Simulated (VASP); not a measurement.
Set up this calculation in VASP 6.6.1, as the native input.

```
Task                   : relaxation of cell and atoms
Functional             : PBE
Potentials or basis    : VASP PAW PBE potentials, release 64 (H, Mo_sv)
Cutoff                 : 600 eV
k mesh                 : 5 × 5 × 2
Occupations            : gaussian, width 0.15 eV
Spin                   : no spin polarisation
Dipole correction      : no
Further INCAR settings : ALGO = Normal; EDIFF = 1e-06; IBRION = 2; EDIFFG = -0.08; NSW = 36; ISIF = 3
```

The structure of MoH6 lies in POSCAR:

```
MoH6
1.0
    2.9000000000      0.0000000000      0.0000000000
   -1.4500000000      2.5114736700      0.0000000000
    0.0000000000      0.0000000000      8.4600000000
H Mo
6 1
Direct
    0.6666666700      0.3333333300      0.8900000000
    0.3333333300      0.6666666700      0.1100000000
    0.3333333300      0.6666666700      0.3560000000
    0.3333333300      0.6666666700      0.4440000000
    0.6666666700      0.3333333300      0.6440000000
    0.6666666700      0.3333333300      0.5560000000
    0.0000000000      0.0000000000      0.0000000000
```

One way to write it, as run:

INCAR

```
PREC = Accurate ; ENCUT = 600
EDIFF = 1E-6 ; ISMEAR = 0
SIGMA = 0.15 ; LREAL = False
LASPH = True ; NELM = 60
ALGO = Normal ; ISIF = 3
LWAVE = False ; LCHARG = False
GGA = PE ; IBRION = 2
NSW = 36 ; EDIFFG = -0.08
```

KPOINTS

```
Automatic mesh
0
Gamma
  5 5 2
```

Potentials or basis: VASP PAW PBE potentials, release 64 (H, Mo_sv).

Run with:

```bash
$ cat potpaw_PBE.64/H/POTCAR potpaw_PBE.64/Mo_sv/POTCAR > POTCAR
$ mpirun -np 1 vasp_std > vasp.out
```

Results of the run:

```
Relaxed volume                        : 10.30 Å³/atom
Relaxed cell                          : a = 2.782 Å, b = 2.782 Å, c = 10.762 Å, α = 90.00°, β = 90.00°, γ = 120.00°
Space group after relaxing (to 0.1 Å) : P-3m1 (No. 164)
Energy gained by relaxing             : 55.6 meV/atom
Ionic steps                           : 28
Pressure after relaxing               : -0.3 GPa
Largest force after relaxing          : 0.033 eV/Å
Band gap on the k mesh                : zero (bands 10 and 11 overlap by 1.04 eV)
```

Caveat: the k points lie up to 0.52 Å⁻¹ apart in the final cell, too coarse for converged energies and pressures of a metal; the volume moved by over 15 % at a fixed basis, so the end points are rough; the relaxation stopped at a loose force limit of 0.08 eV/Å, so its end isn't a converged minimum.

Wall time 4.6 min on 1 thread of Intel Xeon 8481C, on a shared host, peak memory 0.2 GiB.
